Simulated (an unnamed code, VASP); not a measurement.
# SiC: VASP beside the unnamed code

```
Si C
1.0
     3.04557    0.00000    0.00000
    -1.52278    2.63754    0.00000
     0.00000    0.00000   22.60000
Si C
1 1
Direct
  0.33333 0.66667 0.33382
  0.66667 0.33333 0.33355
```

Alike in both runs: task single point; functional PBE; k mesh 12 × 12 × 1; occupations gaussian, width 0.04 eV; no spin polarisation.

|  | VASP | unnamed code |
| --- | --- | --- |
| version | VASP 6.6.1 | unnamed code |
| potentials or method | VASP PAW PBE potentials, release 64 (Si, C), cutoff 520 eV | scalar-relativistic, plane waves, PAW |
| valence electrons in the cell | 8 | 8 |

The unnamed code gave:

| Item | Value |
| --- | --- |
| gap on the k mesh at the Fermi level (eV) | 2.65 |
| least direct gap on the mesh (eV) | 2.72 |
| rms of the force components (eV/Å) | 0.019 |

Question: What did VASP give for the same quantities?

Answer: gap on the k mesh at the Fermi level (eV): 2.64; least direct gap on the mesh (eV): 2.71; rms of the force components (eV/Å): 0.019.

Atom by atom the forces differ by 0.000 eV/Å (rms over components). The unnamed code's warnings: xc potential rough in thin density.

How long it took:

|  | VASP | unnamed code |
| --- | --- | --- |
| wall time | not given | 3.7 s |
| run on | 1 core | 2 threads |
| processor | Intel Xeon 8259CL | Intel Xeon Platinum 8375C (Ice Lake) |
| launch command | `mpirun -np 1 vasp_std > vasp.out` | `dft run input.yaml --threads 2 --pin off --max-ram 5120MiB --backend cpu --events-out ev --progress --plain --runs-dir out` |

Each run was timed once on a shared host, so it is rough. A run may also have computed things that aren't shown. The unnamed code was a development build. These times show the scale of the cost.
